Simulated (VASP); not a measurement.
# Te3O (P6/mmm) in VASP: single point with PBE

Aim: the single point of Te3O with PBE.

All numbers are computed with VASP 6.6.1; they aren't measurements. Logs are shortened: lines on timing, memory, paths and dates and some standing lists are left out, and cuts for length are marked.

**1. The cell of the first run**

It takes space group P6/mmm (No. 191, hexagonal). Conventional cell: a = 6.026 Å, b = 6.026 Å, c = 3.177 Å, α = 90.00°, β = 90.00°, γ = 120.00°. Te (site symmetry mmm) has 6 Te at 3.01 to 3.18 Å and 4 O at 3.41 Å within 4.0 Å. O (site symmetry 6/mmm) has 2 O at 3.18 Å and 12 Te at 3.41 Å within 4.2 Å.

The cell was generated, and may not be a known phase.

**2. Single point, PBE**

Input file INCAR:

```
ALGO = Normal ; EDIFF = 1E-6
ENCUT = 600 ; GGA = PE
GGA_COMPAT = False ; ISIF = 2
ISMEAR = 0 ; LASPH = True
LCHARG = False ; LREAL = False
LWAVE = False ; NBANDS = 20
NELM = 120 ; PREC = Accurate
SIGMA = 0.2
```

Input file KPOINTS:

```
k-points
0
Gamma
  5 5 4
```

Input file POSCAR:

```
Te3O
1.0
    6.0257435824      0.0000000000      0.0000000000
   -3.0128717912      5.2184470190      0.0000000000
    0.0000000000      0.0000000000      3.1771089045
Te O
3 1
Direct
    0.5000000000      0.0000000000      0.5000000000
    0.0000000000      0.5000000000      0.5000000000
    0.5000000000      0.5000000000      0.5000000000
    0.0000000000      0.0000000000      0.0000000000
```

Potentials or basis: VASP PAW PBE potentials, release 64 (Te, O).

Command:

```bash
> cat potpaw_PBE.64/Te/POTCAR potpaw_PBE.64/O/POTCAR > POTCAR
> mpirun -np 1 vasp_std > vasp.out
```

OUTCAR:

```text
EDIFF = 1E-6
   ENCUT = 600
   GGA = PE
   ISIF = 2
   ISMEAR = 0
   LASPH = True
   LREAL = False
   NELM = 120
   PREC = Accurate

 ion  position               nearest neighbor table
   1  0.500  0.000  0.500-   2 3.01   3 3.01   3 3.01   2 3.01
   2  0.000  0.500  0.500-   1 3.01   1 3.01   3 3.01   3 3.01
   3  0.500  0.500  0.500-   1 3.01   1 3.01   2 3.01   2 3.01
   4  0.000  0.000  0.000-

  LATTYP: Found a hexagonal cell.
 ALAT       =     6.0257435824
 C/A-ratio  =     0.5272559081

  Lattice vectors:

 A1 = (   6.0257435824,   0.0000000000,   0.0000000000)
 A2 = (  -3.0128717912,   5.2184470190,   0.0000000000)
 A3 = (   0.0000000000,   0.0000000000,   3.1771089045)

Analysis of symmetry for initial positions (statically):
=====================================================================
 Subroutine PRICEL returns:
 Original cell was already a primitive cell.

 Routine SETGRP: Setting up the symmetry group for a
 hexagonal supercell.

 Subroutine GETGRP returns: Found 24 space group operations
 (whereof 24 operations were pure point group operations)
 out of a pool of 24 trial point group operations.

The static configuration has the point symmetry D_6h.

Analysis of symmetry for dynamics (positions and initial velocities):
=====================================================================
 Subroutine PRICEL returns:
 Original cell was already a primitive cell.

 Routine SETGRP: Setting up the symmetry group for a
 hexagonal supercell.

 Subroutine GETGRP returns: Found 24 space group operations
 (whereof 24 operations were pure point group operations)
 out of a pool of 24 trial point group operations.

The dynamic configuration has the point symmetry D_6h.

 Subroutine INISYM returns: Found 24 space group operations
 (whereof 24 operations are pure point group operations),
 and found     1 'primitive' translations

----------------------------------------------------------------------------------------

                                     Primitive cell

  volume of cell :      99.9043

  direct lattice vectors                    reciprocal lattice vectors
     6.025743582  0.000000000  0.000000000     0.165954622  0.095813946  0.000000000
    -3.012871791  5.218447019  0.000000000     0.000000000  0.191627892  0.000000000
     0.000000000  0.000000000  3.177108904     0.000000000  0.000000000  0.314751565

  length of vectors
     6.025743582  6.025743582  3.177108904     0.191627892  0.191627892  0.314751565

  position of ions in fractional coordinates (direct lattice)
     0.500000000  0.000000000  0.500000000
     0.000000000  0.500000000  0.500000000
     0.500000000  0.500000000  0.500000000
     0.000000000  0.000000000  0.000000000

  ion indices of the primitive-cell ions
   primitive index   ion index
                 1           1
                 2           2
                 3           3
                 4           4

----------------------------------------------------------------------------------------

 KPOINTS: k-points

Automatic generation of k-mesh.
 Grid dimensions read from file:
 generate k-points for:    5    5    4

 Generating k-lattice:

  Cartesian coordinates                     Fractional coordinates (reciprocal lattice)
     0.033190924  0.019162789  0.000000000     0.200000000  0.000000000  0.000000000
     0.000000000  0.038325578  0.000000000     0.000000000  0.200000000  0.000000000
     0.000000000  0.000000000  0.078687891     0.000000000  0.000000000  0.250000000

  Length of vectors
     0.038325578  0.038325578  0.078687891

  Shift w.r.t. Gamma in fractional coordinates (k-lattice)
     0.000000000  0.000000000  0.000000000

 Subroutine IBZKPT returns following result:
 ===========================================

 Found     15 irreducible k-points:

 Following reciprocal coordinates:
            Coordinates               Weight
  0.000000  0.000000  0.000000      1.000000
  0.200000  0.000000  0.000000      6.000000
  0.400000  0.000000  0.000000      6.000000
  0.200000  0.200000  0.000000      6.000000
  0.400000  0.200000  0.000000      6.000000
  0.000000  0.000000  0.250000      2.000000
  0.200000  0.000000  0.250000     12.000000
  0.400000  0.000000  0.250000     12.000000
  0.200000  0.200000  0.250000     12.000000
  0.400000  0.200000  0.250000     12.000000
  0.000000  0.000000  0.500000      1.000000
  0.200000  0.000000  0.500000      6.000000
  0.400000  0.000000  0.500000      6.000000
  0.200000  0.200000  0.500000      6.000000
  0.400000  0.200000  0.500000      6.000000
   k-points           NKPTS =     15   k-points in BZ     NKDIM =     15   number of bands    NBANDS=     20
   number of dos      NEDOS =    301   number of ions     NIONS =      4
   total plane-waves  NPLWV =  64512
   dimension x,y,z NGX =    48 NGY =   48 NGZ =   28
   dimension x,y,z NGXF=    96 NGYF=   96 NGZF=   56
   ions per type =               3   1
   NGX,Y,Z   is equivalent  to a cutoff of  13.24, 13.24, 14.65 a.u.
   NGXF,Y,Z  is equivalent  to a cutoff of  26.49, 26.49, 29.30 a.u.
 SYSTEM =  unknown system
   PREC   = accura    normal or accurate (medium, high low for compatibility)
   ISTART =      0    job   : 0-new  1-cont  2-samecut
   ICHARG =      2    charge: 1-file 2-atom 10-const
   ISPIN  =      1    spin polarized calculation?
   LNONCOLLINEAR =      F non collinear calculations
   LSORBIT =      F    spin-orbit coupling
   LASPH  =      T    aspherical Exc in radial PAW
   ENCUT  =  600.0 eV  44.10 Ry    6.64 a.u.  12.03 12.03  6.35*2*pi/ulx,y,z
   NELM   =    120;   NELMIN=  2; NELMDL= -5     # of ELM steps
   EDIFF  = 0.1E-05   stopping-criterion for ELM
   LREAL  =      F    real-space projection
   EDIFFG = 0.1E-04   stopping-criterion for IOM
   NSW    =      0    number of steps for IOM
   IBRION =     -1    ionic relax: 0-MD 1-quasi-New 2-CG
   NFREE  =      0    steps in history (QN), initial steepest desc. (CG)
   ISIF   =      2    stress and relaxation
   ISYM   =      2    0-nonsym 1-usesym 2-fastsym
   POTIM  = 0.5000    time-step for ionic-motion
   TEBEG  =    0.0;   TEEND  =   0.0 temperature during run
   PSTRESS=    0.0 pullay stress
   NELECT =      24.0000    total number of electrons
   NUPDOWN=      -1.0000    fix difference up-down
   EMIN   =  10.00;   EMAX   =-10.00  energy-range for DOS
   EFERMI =   0.00;   METHOD = LEGACY
   ISMEAR =     0;   SIGMA  =   0.20  broadening in eV -4-tet -1-fermi 0-gaus
   EFERMI_NEDOS =   21; number of points for ismear=-14 and -15
   IALGO  =     38    algorithm
   IMIX   =      4    mixing-type and parameters
     AMIX     =   0.40;   BMIX     =  1.00
     AMIX_MAG =   1.60;   BMIX_MAG =  1.00
  volume/ion in A,a.u.               =      24.98       168.55
  Fermi-wavevector in a.u.,A,eV,Ry     =   1.017694  1.923163 14.091570  1.035701
  Thomas-Fermi vector in A             =   2.151109
   LORBIT       =      0    0 simple, 1 ext, 2 COOP (PROOUT), +10 PAW based schemes
   GGA     = PE    functional components
   LHFCALC =     F    Hartree Fock is set to
   AEXX    =    0.0000 exact exchange contribution
   IVDW    =     0    specifies the selected vdW correction
   LEPSILON=     F    determine dielectric tensor
   LRPA    =     F    only Hartree local field effects (RPA)
 non-spin polarized calculation
 Gauss-broadening in eV      SIGMA  =   0.20
  energy-cutoff  :      600.00
  volume of cell :       99.90
 maximum number of plane-waves:      3350
   NGX = 25   NGY = 25   NGZ = 13

 number of electron      24.0000004 magnetization

 Free energy of the ion-electron system (eV)
  ---------------------------------------------------
  ext. energy  EPLUGINS =         0.00000000
  ---------------------------------------------------
  free energy    TOTEN  =       -11.81880054 eV

  energy without entropy =      -11.70090086  energy(sigma->0) =      -11.75985070

 E-fermi :   5.9915     XC(G=0):  -9.7760

 val. band max:        5.9708949706   @ k =   0.2000   0.0000   0.0000
 cond. band min:       6.0210733317   @ k =   0.2000   0.2000   0.0000
 fundamental gap:      0.0501783611
 Fermi energy:         5.9915167405

 k-point     1 :       0.0000    0.0000    0.0000
  band No.  band energies     occupation
      1      -9.4826      2.00000
      2      -7.7729      2.00000
      3      -4.5765      2.00000
      4      -4.5765      2.00000
      5      -1.0934      2.00000
      6       1.3359      2.00000
[... 12 lines left out ...]
     19      13.8170      0.00000
     20      13.8170      0.00000

 k-point     2 :       0.2000    0.0000    0.0000
  band No.  band energies     occupation
      1      -9.4505      2.00000
      2      -7.6587      2.00000
      3      -5.1878      2.00000
      4      -4.6342      2.00000
      5      -0.3274      2.00000
      6       1.6860      2.00000
[... 12 lines left out ...]
     19      14.1591      0.00000
     20      15.2045      0.00000

 k-point     3 :       0.4000    0.0000    0.0000
  band No.  band energies     occupation
      1      -9.4000      2.00000
      2      -7.3390      2.00000
      3      -6.0845      2.00000
      4      -4.7218      2.00000
      5       0.5971      2.00000
      6       2.9777      2.00000
[... 12 lines left out ...]
     19      13.9943      0.00000
     20      14.6356      0.00000

 k-point     4 :       0.2000    0.2000    0.0000
  band No.  band energies     occupation
      1      -9.4100      2.00000
      2      -7.4197      2.00000
      3      -5.9122      2.00000
      4      -4.7031      2.00000
      5       0.5838      2.00000
      6       2.0965      2.00000
[... 222 lines left out ...]
 k-point    14 :       0.2000    0.2000    0.5000
  band No.  band energies     occupation
      1      -9.1626      2.00000
      2      -5.8169      2.00000
      3      -4.1971      2.00000
      4      -2.9282      2.00000
      5       0.4975      2.00000
      6       1.8349      2.00000
[... 12 lines left out ...]
     19      12.6242      0.00000
     20      13.7860      0.00000

 k-point    15 :       0.4000    0.2000    0.5000
  band No.  band energies     occupation
      1      -9.1612      2.00000
      2      -5.3977      2.00000
      3      -4.8268      2.00000
      4      -3.0071      2.00000
      5       0.7950      2.00000
      6       1.3444      2.00000
[... 12 lines left out ...]
     19      12.1065      0.00000
     20      13.9801      0.00000

------------------------ aborting loop because EDIFF is reached ----------------------------------------

  FORCE on cell =-STRESS in cart. coord.  units (eV):
  Direction    XX          YY          ZZ          XY          YZ          ZX
  --------------------------------------------------------------------------------------
  -------------------------------------------------------------------------------------
  Total        0.2741823      0.2741823     -0.0487576      0.0000000      0.0000000      0.0000000
  in kB        4.3970957      4.3970957     -0.7819321      0.0000000      0.0000000      0.0000000
  external PRESSURE =       2.6707531 kB  Pullay stress =       0.0000000 kB

 VOLUME and BASIS-vectors are now :
 -----------------------------------------------------------------------------
  energy-cutoff  :      600.00
  volume of cell :       99.90
      direct lattice vectors                 reciprocal lattice vectors
     6.025743582  0.000000000  0.000000000     0.165954622  0.095813946  0.000000000
    -3.012871791  5.218447019  0.000000000     0.000000000  0.191627892  0.000000000
     0.000000000  0.000000000  3.177108904     0.000000000  0.000000000  0.314751565

 POSITION                                       TOTAL-FORCE (eV/Angst)
 -----------------------------------------------------------------------------------
      3.01287      0.00000      1.58855        -0.000000      0.000000      0.000000
     -1.50644      2.60922      1.58855        -0.000000      0.000000      0.000000
      1.50644      2.60922      1.58855         0.000000      0.000000      0.000000
      0.00000      0.00000      0.00000        -0.000000      0.000000      0.000000
 -----------------------------------------------------------------------------------
    total drift:                               -0.000000      0.000000     -0.000000

  FREE ENERGIE OF THE ION-ELECTRON SYSTEM (eV)
  ---------------------------------------------------
  free  energy   TOTEN  =       -11.8188005425 eV

  energy  without entropy=      -11.7009008566  energy(sigma->0) =      -11.75985070
```

Run time: 40 s. Hardware: 1 thread of Intel Xeon (Emerald Rapids), shared host; peak memory 0.25 GiB.

Results:

```yaml
Free_energy: -11.8188 eV
Pressure: 0.3 GPa
Band_gap_on_the_k_mesh: zero (bands 12 and 13 overlap by 3.23 eV)
```

Stress tensor (GPa, compression positive):
```
 0.44  0.00  0.00
 0.00  0.44  0.00
 0.00  0.00 -0.08
```

Caveat: the k points lie up to 0.49 Å⁻¹ apart, too coarse for converged energies and pressures of a metal; spin-orbit coupling is left out, which moves the levels of the heavy elements.

The gap in the log of VASP goes by the Fermi energy; the results here count the filled bands.